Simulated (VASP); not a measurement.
Wanted: the native input for a VASP 6.6.1 run.

- Task: single point
- Functional: PBEsol
- Potentials or basis: VASP PAW PBE potentials, release 64 (Br)
- Cutoff: 500 eV
- k mesh: 6 × 6 × 6
- Occupations: fermi-dirac, width 0.1 eV
- Spin: no spin polarisation
- Dipole correction: no
- Further INCAR settings: ALGO = Normal; EDIFF = 1e-06; NBANDS = 10

The structure of Br lies in POSCAR:

```
Br
1.0
    0.0000000000      3.3420420000      3.3420420000
    3.3420420000      0.0000000000      3.3420420000
    3.3420420000      3.3420420000      0.0000000000
Br
1
Direct
    0.5000000000      0.5000000000      0.5000000000
```

One way to write it, as run:

INCAR

```
SYSTEM = Br
PREC     = Accurate       ! precision mode
ENCUT    = 500            ! plane-wave cutoff, eV
EDIFF    = 1E-6           ! SCF threshold, eV
ISMEAR   = -1             ! smearing method
SIGMA    = 0.1            ! smearing width, eV
LREAL    = .False.        ! projectors in reciprocal space
LASPH    = .True.         ! aspherical terms in the spheres
NELM     = 120            ! most SCF steps
ALGO     = Normal         ! electronic algorithm
ISIF     = 2              ! what is computed and relaxed
LWAVE    = .False.        ! write WAVECAR
LCHARG   = .False.        ! write CHGCAR
GGA      = PS             ! functional
NBANDS   = 10             ! bands
GGA_COMPAT= .False.
```

KPOINTS

```
regular mesh
0
Gamma
  6 6 6
  0 0 0
```

Potentials or basis: VASP PAW PBE potentials, release 64 (Br).

Launch:

```console
$ cat potpaw_PBE.64/Br/POTCAR > POTCAR
$ mpirun -np 1 vasp_std > vasp.out
```

It gave:

```
Pressure : -0.9 GPa
```

Caveat: the PAW data sets were made with another functional, which shifts forces and pressure a little; an odd number of electrons without spin polarisation forces a metal; a magnetic or distorted state may lie lower.

Wall time 5.8 s on 1 thread of Intel(R) Xeon(R) 6975P-C (Granite Rapids), on a shared host, peak memory 0.19 GiB.
